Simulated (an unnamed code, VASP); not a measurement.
**Y2HfF: VASP beside the unnamed code**

```
Y Hf F
1.0
    -2.37021    2.37021    4.41722
     2.37021   -2.37021    4.41722
     2.37021    2.37021   -4.41722
Y Hf F
2 1 1
Direct
  0.75000 0.25000 0.50000
  0.25000 0.75000 0.50000
  0.00000 0.00000 0.00000
  0.50000 0.50000 0.00000
```

Alike in both runs: functional PBE; k mesh 14 × 14 × 14; occupations gaussian, width 0.1 eV; no spin polarisation.

The unnamed code relaxed the structure, and its values are those at the end. VASP's run is a single point on that final structure, the one shown.

|  | VASP | unnamed code |
| --- | --- | --- |
| version | VASP 6.6.1 | unnamed code |
| potentials or method | VASP PAW PBE potentials, release 64 (Y_sv, Hf_pv, F) | scalar-relativistic, plane waves, PAW |
| plane-wave cutoff (eV) | 520 | 420 |
| valence electrons in the cell | 39 | 55 |

```tsv
	VASP	unnamed code	unnamed code less VASP
gap on the k mesh at the Fermi level (eV)	none	none	-
pressure (GPa)	-0.2	0.0	+0.19
```

A gap of «none» marks a metal or a gap that the smearing closes. VASP's potentials hold 39 valence electrons a cell and the unnamed code's 55, so a difference there can come from the potentials and not from the codes.

Neither program's run includes spin-orbit coupling.

Run times:

- unnamed code: 50 s of wall time on 1 thread of an AMD EPYC 9R45 (Zen 5), started by `dft run input.yaml --threads 1 --pin off --max-ram 2560MiB --backend cpu --events-out ev --progress --plain --runs-dir out`.

Each run was timed once on a host shared with other jobs, which can slow it. The unnamed code's time covers its whole relaxation, of 4 steps. The unnamed code was a development build. These times show the scale of the cost.
